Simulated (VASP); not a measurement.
Wanted: the native input for a VASP 6.6.1 run.

- Task: single point
- Functional: PBE
- Potentials or basis: VASP PAW PBE potentials, release 64 (Ba_sv, H)
- Cutoff: 500 eV
- k mesh: 8 × 8 × 8
- Occupations: fermi-dirac, width 0.1 eV
- Spin: no spin polarisation
- Dipole correction: no
- Further INCAR settings: ALGO = Normal; EDIFF = 1e-06; NBANDS = 30

The structure of Ba3H8 lies in POSCAR:

```
Ba3H8
1.0
    0.0000000000      5.0226895405      5.0226895405
    5.0226895405      0.0000000000      5.0226895405
    5.0226895405      5.0226895405      0.0000000000
Ba H
3 8
Direct
    0.2500000000      0.2500000000      0.2500000000
    0.7500000000      0.7500000000      0.7500000000
    0.0000000000      0.0000000000      0.0000000000
    0.4414550415      0.4414550415      0.4414550415
    0.4414550415      0.4414550415      0.6756348756
    0.4414550415      0.6756348756      0.4414550415
    0.6756348756      0.4414550415      0.4414550415
    0.5585449585      0.5585449585      0.3243651244
    0.5585449585      0.5585449585      0.5585449585
    0.5585449585      0.3243651244      0.5585449585
    0.3243651244      0.5585449585      0.5585449585
```

The input as run:

INCAR

```
PREC     = Accurate       # precision mode
ENCUT    = 500            # plane-wave cutoff, eV
EDIFF    = 1E-6           # SCF threshold, eV
ISMEAR   = -1             # smearing method
SIGMA    = 0.1            # smearing width, eV
LREAL    = F              # projectors in reciprocal space
LASPH    = T              # aspherical terms in the spheres
NELM     = 120            # most SCF steps
ALGO     = Normal         # electronic algorithm
ISIF     = 2              # what is computed and relaxed
LWAVE    = F              # write WAVECAR
LCHARG   = T              # write CHGCAR
GGA      = PE             # functional
LELF     = T              # ELF
LVHAR    = T            
NBANDS   = 30             # bands
GGA_COMPAT= F
```

KPOINTS

```
regular mesh
0
Gamma
  8 8 8
```

Potentials or basis: VASP PAW PBE potentials, release 64 (Ba_sv, H).

Command:

```console
$ cat potpaw_PBE.64/Ba_sv/POTCAR potpaw_PBE.64/H/POTCAR > POTCAR
$ mpirun -np 1 vasp_std > vasp.out
```

It gave:

```
Pressure               : 0.0 GPa
Largest force          : 0.019 eV/Å
Band gap on the k mesh : zero (bands 19 and 20 overlap by 0.36 eV)
```

Caveat: spin-orbit coupling is left out, which moves the levels of the heavy elements.

Wall time 3.8 min on 1 thread of Intel(R) Xeon(R) Processor (Emerald Rapids), on a shared host, peak memory 0.5 GiB.
